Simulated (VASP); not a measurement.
Here is a VASP 6.6.1 calculation.

Contents of INCAR:

```
PREC     = Accurate       # precision mode
ENCUT    = 600            # plane-wave cutoff, eV
EDIFF    = 1E-7           # SCF threshold, eV
ISMEAR   = 0              # smearing method
SIGMA    = 0.2            # smearing width, eV
LREAL    = False          # projectors in reciprocal space
LASPH    = True           # aspherical terms in the spheres
NELM     = 200            # most SCF steps
ALGO     = Normal         # electronic algorithm
ISIF     = 3              # what is computed and relaxed
LWAVE    = False          # write WAVECAR
LCHARG   = False          # write CHGCAR
GGA      = PE             # functional
IBRION   = 2              # ionic algorithm
NSW      = 36             # ionic steps
EDIFFG   = -0.08          # ionic threshold
GGA_COMPAT= False        
NELMIN   = 4            
LMAXMIX  = 6              # l up to which the mixer works
```

The input KPOINTS:

```
Automatic mesh
0
Gamma
  3 3 2
```

POSCAR

```
Ho2Sb2N
1.0
    6.1714232000      0.0000000000      0.0000000000
   -3.0857116000      5.3446092700      0.0000000000
    0.0000000000      0.0000000000      7.8461564000
Ho Sb N
4 4 2
Direct
    0.3333333300      0.6666666700      0.6596890700
    0.3333333300      0.6666666700      0.3403109300
    0.6666666700      0.3333333300      0.3403109300
    0.6666666700      0.3333333300      0.6596890700
    0.5066480000      0.0000000000      0.0000000000
    0.0000000000      0.5066480000      0.0000000000
    0.4933520000      0.4933520000      0.0000000000
    0.0000000000      0.0000000000      0.0000000000
    0.0000000000      0.0000000000      0.7853010900
    0.0000000000      0.0000000000      0.2146989100
```

Potentials or basis: VASP PAW PBE potentials, release 64 (Ho_3, Sb, N), 4f in core.

Run with:

```sh
$ cat potpaw_PBE.64/Ho_3/POTCAR potpaw_PBE.64/Sb/POTCAR potpaw_PBE.64/N/POTCAR > POTCAR
$ mpirun -np 1 vasp_std > vasp.out
```

(1) What does it give for the relaxed cell?

(2) What does it give for the relaxed volume?

(3) Estimate the band gap on the k mesh.

Results:

(1) a = 6.673 Å, b = 6.673 Å, c = 8.210 Å, α = 90.00°, β = 90.00°, γ = 120.00°.

(2) 31.66 Å³/atom.

(3) zero (bands 33 and 34 overlap by 0.51 eV).

Caveat: the k points lie up to 0.38 Å⁻¹ apart in the final cell, too coarse for converged energies and pressures of a metal; the volume moved by over 15 % at a fixed basis, so the end points are rough; spin-orbit coupling is left out, which moves the levels of the heavy elements; the 4f electrons are frozen in the core, so they carry no moment and show no levels; the run has no spin polarisation.

The PBE cell relaxation behind this (10 atoms in its input) took 21 min of wall time on one MPI rank of Intel Xeon 6975P-C (Granite Rapids). The host was shared, so the time is rough.
